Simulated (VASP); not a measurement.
# Si5C (Pmmm) in VASP: single point with PBE

Aim: the single point of Si5C with PBE.

Everything below comes from runs of VASP 6.6.1. Logs are shortened: lines on timing, memory, paths and dates and some standing lists are left out, and cuts for length are marked.

**1. The cell of the first run**

It takes space group Pmmm (No. 47, orthorhombic). Conventional cell: a = 3.360 Å, b = 3.499 Å, c = 7.369 Å, α = 90.00°, β = 90.00°, γ = 90.00°. Within 3.2 Å of Si (site symmetry mm2) lie 6 Si at 2.40 to 2.51 Å. Within 2.6 Å of Si (site symmetry mm2) lie 1 C at 1.86 Å and 4 Si at 2.51 Å. Si (site symmetry mmm) has 4 C at 2.43 Å and 10 Si at 2.49 to 3.05 Å within 3.2 Å. C (site symmetry mmm) has 6 Si at 1.86 to 2.43 Å within 2.5 Å.

The cell was generated, and may not be a known phase.

**2. Single point, PBE**

INCAR

```
PREC = Accurate
ENCUT = 520
EDIFF = 1E-6
ISMEAR = 0
SIGMA = 0.1
LREAL = False
LASPH = True
NELM = 80
ALGO = Normal
ISIF = 2
LWAVE = False
LCHARG = False
GGA = PE
NBANDS = 21
```

KPOINTS

```
Automatic mesh
0
Gamma
  12 10 6
```

POSCAR

```
Si5C
1.0
    3.3603291026      0.0000000000      0.0000000000
    0.0000000000      3.4985222069      0.0000000000
    0.0000000000      0.0000000000      7.3691505306
Si C
5 1
Direct
    0.5000000000      0.5000000000      0.3374950095
    0.0000000000      0.0000000000      0.2518995633
    0.5000000000      0.5000000000      0.6625049905
    0.0000000000      0.0000000000      0.7481004367
    0.5000000000      0.5000000000      0.0000000000
    0.0000000000      0.0000000000      0.0000000000
```

Potentials or basis: VASP PAW PBE potentials, release 64 (Si, C).

Launch:

```console
cat potpaw_PBE.64/Si/POTCAR potpaw_PBE.64/C/POTCAR > POTCAR
mpirun -np 1 vasp_std > vasp.out
```

OUTCAR:

```text
PREC = Accurate
   ENCUT = 520
   EDIFF = 1E-6
   ISMEAR = 0
   LREAL = False
   LASPH = True
   NELM = 80
   ISIF = 2
   GGA = PE

 ion  position               nearest neighbor table
   1  0.500  0.500  0.337-   3 2.40   5 2.49   2 2.51   2 2.51   2 2.51   2 2.51
   2  0.000  0.000  0.252-   6 1.86   1 2.51   1 2.51   1 2.51   1 2.51   5 3.05   5 3.05   5 3.05
                             5 3.05
   3  0.500  0.500  0.663-   1 2.40   5 2.49   4 2.51   4 2.51   4 2.51   4 2.51
   4  0.000  0.000  0.748-   6 1.86   3 2.51   3 2.51   3 2.51   3 2.51   5 3.05   5 3.05   5 3.05
                             5 3.05
   5  0.500  0.500  0.000-   6 2.43   6 2.43   6 2.43   6 2.43   1 2.49   3 2.49   4 3.05   4 3.05
                             2 3.05   4 3.05   2 3.05   2 3.05   4 3.05   2 3.05
   6  0.000  0.000  0.000-   2 1.86   4 1.86   5 2.43   5 2.43   5 2.43   5 2.43

  LATTYP: Found a simple orthorhombic cell.
 ALAT       =     3.3603291026
 B/A-ratio  =     1.0411248720
 C/A-ratio  =     2.1929847660

  Lattice vectors:

 A1 = (   3.3603291026,   0.0000000000,   0.0000000000)
 A2 = (   0.0000000000,   3.4985222069,   0.0000000000)
 A3 = (   0.0000000000,   0.0000000000,   7.3691505306)

Analysis of symmetry for initial positions (statically):
=====================================================================
 Subroutine PRICEL returns:
 Original cell was already a primitive cell.

 Routine SETGRP: Setting up the symmetry group for a
 simple orthorhombic supercell.

 Subroutine GETGRP returns: Found  8 space group operations
 (whereof  8 operations were pure point group operations)
 out of a pool of  8 trial point group operations.

The static configuration has the point symmetry D_2h.

Analysis of symmetry for dynamics (positions and initial velocities):
=====================================================================
 Subroutine PRICEL returns:
 Original cell was already a primitive cell.

 Routine SETGRP: Setting up the symmetry group for a
 simple orthorhombic supercell.

 Subroutine GETGRP returns: Found  8 space group operations
 (whereof  8 operations were pure point group operations)
 out of a pool of  8 trial point group operations.

The dynamic configuration has the point symmetry D_2h.

 Subroutine INISYM returns: Found  8 space group operations
 (whereof  8 operations are pure point group operations),
 and found     1 'primitive' translations

----------------------------------------------------------------------------------------

                                     Primitive cell

  volume of cell :      86.6331

  direct lattice vectors                    reciprocal lattice vectors
     3.360329103  0.000000000  0.000000000     0.297589900  0.000000000  0.000000000
     0.000000000  3.498522207  0.000000000     0.000000000  0.285834973  0.000000000
     0.000000000  0.000000000  7.369150531     0.000000000  0.000000000  0.135700851

  length of vectors
     3.360329103  3.498522207  7.369150531     0.297589900  0.285834973  0.135700851

  position of ions in fractional coordinates (direct lattice)
     0.500000000  0.500000000  0.337495010
     0.000000000  0.000000000  0.251899563
     0.500000000  0.500000000  0.662504990
     0.000000000  0.000000000  0.748100437
     0.500000000  0.500000000  0.000000000
     0.000000000  0.000000000  0.000000000

  ion indices of the primitive-cell ions
   primitive index   ion index
                 1           1
                 2           2
                 3           3
                 4           4
                 5           5
                 6           6

----------------------------------------------------------------------------------------

 KPOINTS: Automatic mesh

Automatic generation of k-mesh.
 Grid dimensions read from file:
 generate k-points for:   12   10    6

 Generating k-lattice:

  Cartesian coordinates                     Fractional coordinates (reciprocal lattice)
     0.024799158  0.000000000  0.000000000     0.083333333  0.000000000  0.000000000
     0.000000000  0.028583497  0.000000000     0.000000000  0.100000000  0.000000000
     0.000000000  0.000000000  0.022616809     0.000000000  0.000000000  0.166666667

  Length of vectors
     0.024799158  0.028583497  0.022616809

  Shift w.r.t. Gamma in fractional coordinates (k-lattice)
     0.000000000  0.000000000  0.000000000

 Subroutine IBZKPT returns following result:
 ===========================================

 Found    168 irreducible k-points:

 Following reciprocal coordinates:
            Coordinates               Weight
  0.000000  0.000000  0.000000      1.000000
  0.083333  0.000000  0.000000      2.000000
  0.166667  0.000000  0.000000      2.000000
  0.250000  0.000000  0.000000      2.000000
  0.333333  0.000000  0.000000      2.000000
  0.416667  0.000000  0.000000      2.000000
[... 16 lines left out ...]
  0.083333  0.300000  0.000000      4.000000
  0.166667  0.300000  0.000000      4.000000
 [... further k-points ...]
   k-points           NKPTS =    168   k-points in BZ     NKDIM =    168   number of bands    NBANDS=     21
   number of dos      NEDOS =    301   number of ions     NIONS =      6
   total plane-waves  NPLWV =  43904
   dimension x,y,z NGX =    28 NGY =   28 NGZ =   56
   dimension x,y,z NGXF=    56 NGYF=   56 NGZF=  112
   ions per type =               5   1
   NGX,Y,Z   is equivalent  to a cutoff of  13.85, 13.31, 12.63 a.u.
   NGXF,Y,Z  is equivalent  to a cutoff of  27.70, 26.61, 25.27 a.u.
 SYSTEM =  unknown system
   PREC   = accura    normal or accurate (medium, high low for compatibility)
   ISTART =      0    job   : 0-new  1-cont  2-samecut
   ICHARG =      2    charge: 1-file 2-atom 10-const
   ISPIN  =      1    spin polarized calculation?
   LNONCOLLINEAR =      F non collinear calculations
   LSORBIT =      F    spin-orbit coupling
   LASPH  =      T    aspherical Exc in radial PAW
   ENCUT  =  520.0 eV  38.22 Ry    6.18 a.u.   6.25  6.50 13.70*2*pi/ulx,y,z
   NELM   =     80;   NELMIN=  2; NELMDL= -5     # of ELM steps
   EDIFF  = 0.1E-05   stopping-criterion for ELM
   LREAL  =      F    real-space projection
   EDIFFG = 0.1E-04   stopping-criterion for IOM
   NSW    =      0    number of steps for IOM
   IBRION =     -1    ionic relax: 0-MD 1-quasi-New 2-CG
   NFREE  =      0    steps in history (QN), initial steepest desc. (CG)
   ISIF   =      2    stress and relaxation
   ISYM   =      2    0-nonsym 1-usesym 2-fastsym
   POTIM  = 0.5000    time-step for ionic-motion
   TEBEG  =    0.0;   TEEND  =   0.0 temperature during run
   PSTRESS=    0.0 pullay stress
   NELECT =      24.0000    total number of electrons
   NUPDOWN=      -1.0000    fix difference up-down
   EMIN   =  10.00;   EMAX   =-10.00  energy-range for DOS
   EFERMI =   0.00;   METHOD = LEGACY
   ISMEAR =     0;   SIGMA  =   0.10  broadening in eV -4-tet -1-fermi 0-gaus
   EFERMI_NEDOS =   21; number of points for ismear=-14 and -15
   IALGO  =     38    algorithm
   IMIX   =      4    mixing-type and parameters
     AMIX     =   0.40;   BMIX     =  1.00
     AMIX_MAG =   1.60;   BMIX_MAG =  1.00
  volume/ion in A,a.u.               =      14.44        97.44
  Fermi-wavevector in a.u.,A,eV,Ry     =   1.067212  2.016738 15.496233  1.138941
  Thomas-Fermi vector in A             =   2.202821
   LORBIT       =      0    0 simple, 1 ext, 2 COOP (PROOUT), +10 PAW based schemes
   GGA     = PE    functional components
   LHFCALC =     F    Hartree Fock is set to
   AEXX    =    0.0000 exact exchange contribution
   IVDW    =     0    specifies the selected vdW correction
   LEPSILON=     F    determine dielectric tensor
   LRPA    =     F    only Hartree local field effects (RPA)
 non-spin polarized calculation
 Gauss-broadening in eV      SIGMA  =   0.10
  energy-cutoff  :      520.00
  volume of cell :       86.63
 maximum number of plane-waves:      2353
 NGX is ok and might be reduce to    28

 number of electron      24.0000000 magnetization

 Free energy of the ion-electron system (eV)
  ---------------------------------------------------
  ext. energy  EPLUGINS =         0.00000000
  ---------------------------------------------------
  free energy    TOTEN  =       -33.05556801 eV

  energy without entropy =      -33.04627007  energy(sigma->0) =      -33.05091904

 E-fermi :   8.5698     XC(G=0): -10.7609

 val. band max:        8.5675586322   @ k =   0.2500   0.0000   0.1667
 cond. band min:       8.5720292051   @ k =   0.4167   0.2000   0.5000
 fundamental gap:      0.0044705729
 Fermi energy:         8.5698473343

 k-point     1 :       0.0000    0.0000    0.0000
  band No.  band energies     occupation
      1      -6.2598      2.00000
      2      -3.4326      2.00000
      3      -2.5712      2.00000
      4       3.2219      2.00000
      5       3.3205      2.00000
      6       4.4644      2.00000
[... 13 lines left out ...]
     20      14.9588      0.00000
     21      15.2453      0.00000

 k-point     2 :       0.0833    0.0000    0.0000
  band No.  band energies     occupation
      1      -6.1834      2.00000
      2      -3.3475      2.00000
      3      -2.5004      2.00000
      4       2.8980      2.00000
      5       3.2325      2.00000
      6       4.5363      2.00000
[... 13 lines left out ...]
     20      14.9053      0.00000
     21      15.1223      0.00000

 k-point     3 :       0.1667    0.0000    0.0000
  band No.  band energies     occupation
      1      -5.9565      2.00000
      2      -3.0932      2.00000
      3      -2.2971      2.00000
      4       1.9157      2.00000
      5       3.1824      2.00000
      6       4.3901      2.00000
[... 13 lines left out ...]
     20      14.5888      0.00000
     21      14.8112      0.00000

 k-point     4 :       0.2500    0.0000    0.0000
  band No.  band energies     occupation
      1      -5.5889      2.00000
      2      -2.6721      2.00000
      3      -2.0058      2.00000
      4       0.8420      2.00000
      5       2.7218      2.00000
      6       3.7252      2.00000
[... 13 lines left out ...]
     20      13.9789      0.00000
     21      14.6462      0.00000

 k-point     5 :       0.3333    0.0000    0.0000
  band No.  band energies     occupation
      1      -5.1066      2.00000
      2      -2.0901      2.00000
      3      -1.8151      2.00000
      4       0.0729      2.00000
      5       1.7396      2.00000
      6       2.7235      2.00000
[... 13 lines left out ...]
     20      12.9831      0.00000
     21      14.3750      0.00000

 k-point     6 :       0.4167    0.0000    0.0000
  band No.  band energies     occupation
      1      -4.5889      2.00000
      2      -2.0909      2.00000
      3      -1.3649      2.00000
      4       0.1104      2.00000
      5       0.6625      2.00000
      6       1.6901      2.00000
[... 13 lines left out ...]
     20      12.6520      0.00000
     21      13.4505      0.00000

 k-point     7 :       0.5000    0.0000    0.0000
  band No.  band energies     occupation
      1      -4.3095      2.00000
      2      -2.3756      2.00000
      3      -0.7318      2.00000
      4      -0.0989      2.00000
      5       0.6934      2.00000
      6       0.8498      2.00000
[... 13 lines left out ...]
     20      12.7770      0.00000
     21      13.1659      0.00000
[... 291 lines left out ...]
      1      -4.2758      2.00000
      2      -1.7205      2.00000
      3      -0.9498      2.00000
      4       0.5409      2.00000
      5       1.0346      2.00000
      6       1.9787      2.00000
[... 13 lines left out ...]
     20      14.8354      0.00000
     21      15.3386      0.00000

 k-point    21 :       0.5000    0.2000    0.0000
  band No.  band energies     occupation
      1      -4.0318      2.00000
      2      -1.9387      2.00000
      3      -0.3580      2.00000
      4       0.3384      2.00000
      5       1.0892      2.00000
      6       1.1996      2.00000
[... 13 lines left out ...]
     20      15.0350      0.00000
     21      15.3119      0.00000

 k-point    22 :       0.0000    0.3000    0.0000
  band No.  band energies     occupation
      1      -5.3862      2.00000
      2      -2.4254      2.00000
      3      -1.9903      2.00000
      4       0.0038      2.00000
      5       1.8207      2.00000
      6       2.7923      2.00000
[... 13 lines left out ...]
     20      13.7066      0.00000
     21      14.7989      0.00000

 k-point    23 :       0.0833    0.3000    0.0000
  band No.  band energies     occupation
      1      -5.3151      2.00000
      2      -2.3425      2.00000
      3      -1.9271      2.00000
      4       0.0795      2.00000
      5       1.8773      2.00000
      6       2.8355      2.00000
[... 13 lines left out ...]
     20      13.5181      0.00000
     21      15.0562      0.00000

 k-point    24 :       0.1667    0.3000    0.0000
  band No.  band energies     occupation
      1      -5.1059      2.00000
      2      -2.0950      2.00000
      3      -1.7474      2.00000
      4       0.2992      2.00000
      5       2.0284      2.00000
      6       2.9005      2.00000
[... 13 lines left out ...]
     20      14.6948      0.00000
     21      15.3691      0.00000

 [... further k-points ...]
[... 5 lines left out ...]
  --------------------------------------------------------------------------------------
  -------------------------------------------------------------------------------------
  Total       -0.0043177     -0.0399695     -0.0488353      0.0000000      0.0000000      0.0000000
  in kB       -0.0798509     -0.7391887     -0.9031509      0.0000000      0.0000000      0.0000000
  external PRESSURE =      -0.5740635 kB  Pullay stress =       0.0000000 kB

 VOLUME and BASIS-vectors are now :
 -----------------------------------------------------------------------------
  energy-cutoff  :      520.00
  volume of cell :       86.63
      direct lattice vectors                 reciprocal lattice vectors
     3.360329103  0.000000000  0.000000000     0.297589900  0.000000000  0.000000000
     0.000000000  3.498522207  0.000000000     0.000000000  0.285834973  0.000000000
     0.000000000  0.000000000  7.369150531     0.000000000  0.000000000  0.135700851

 POSITION                                       TOTAL-FORCE (eV/Angst)
 -----------------------------------------------------------------------------------
      1.68016      1.74926      2.48705         0.000000      0.000000      0.004407
      0.00000      0.00000      1.85629         0.000000      0.000000     -0.007208
      1.68016      1.74926      4.88210         0.000000      0.000000     -0.004407
      0.00000      0.00000      5.51286         0.000000      0.000000      0.007208
      1.68016      1.74926      0.00000         0.000000      0.000000      0.000000
      0.00000      0.00000      0.00000         0.000000      0.000000      0.000000
 -----------------------------------------------------------------------------------
    total drift:                               -0.000000      0.000000     -0.000000

  FREE ENERGIE OF THE ION-ELECTRON SYSTEM (eV)
  ---------------------------------------------------
  free  energy   TOTEN  =       -33.0555680096 eV

  energy  without entropy=      -33.0462700717  energy(sigma->0) =      -33.05091904
```

It took 2 min on 1 thread of Intel Xeon 6975P-C (Granite Rapids), shared host; peak memory 0.35 GiB.

What came out:

| Property | Result |
| --- | --- |
| Free energy | -33.0556 eV |
| Pressure | -0.1 GPa |
| Largest force | 0.007 eV/Å |
| Band gap on the k mesh | zero (bands 12 and 13 overlap by 4.21 eV) |

Forces in eV/Å, atoms in the order of the input:
```
Si   0.000  0.000  0.004
Si   0.000  0.000 -0.007
Si   0.000  0.000 -0.004
Si   0.000  0.000  0.007
Si   0.000  0.000  0.000
C    0.000  0.000  0.000
```

Levels at points of the mesh, in eV from the Fermi level:
| k point | band 9 | band 10 | band 11 | band 12 | band 13 | band 14 | band 15 | band 16 |
| --- | --- | --- | --- | --- | --- | --- | --- | --- |
| (0.00, 0.00, 0.00) | -1.52 | -1.38 | -0.79 | -0.54 | -0.06 | 1.13 | 1.77 | 3.22 |
| (0.50, 0.00, 0.00) | -1.58 | -0.36 | -0.11 | 0.35 | 0.38 | 1.46 | 1.61 | 1.62 |
| (0.00, 0.50, 0.00) | -1.71 | -0.57 | 0.46 | 0.59 | 0.91 | 1.93 | 2.04 | 2.21 |
| (0.50, 0.50, 0.00) | -5.06 | -5.04 | -4.09 | -3.99 | -1.89 | 0.91 | 1.51 | 3.84 |
| (0.00, 0.00, 0.50) | -2.14 | -1.30 | -1.05 | 0.30 | 1.03 | 2.09 | 2.41 | 2.60 |
| (0.50, 0.00, 0.50) | -2.34 | 0.27 | 0.39 | 0.51 | 0.81 | 1.03 | 1.88 | 2.29 |
| (0.00, 0.50, 0.50) | -1.95 | 0.71 | 0.96 | 1.08 | 1.49 | 1.63 | 2.26 | 2.35 |
| (0.50, 0.50, 0.50) | -4.01 | -3.38 | -3.23 | -2.86 | -2.82 | -2.70 | 1.19 | 1.28 |
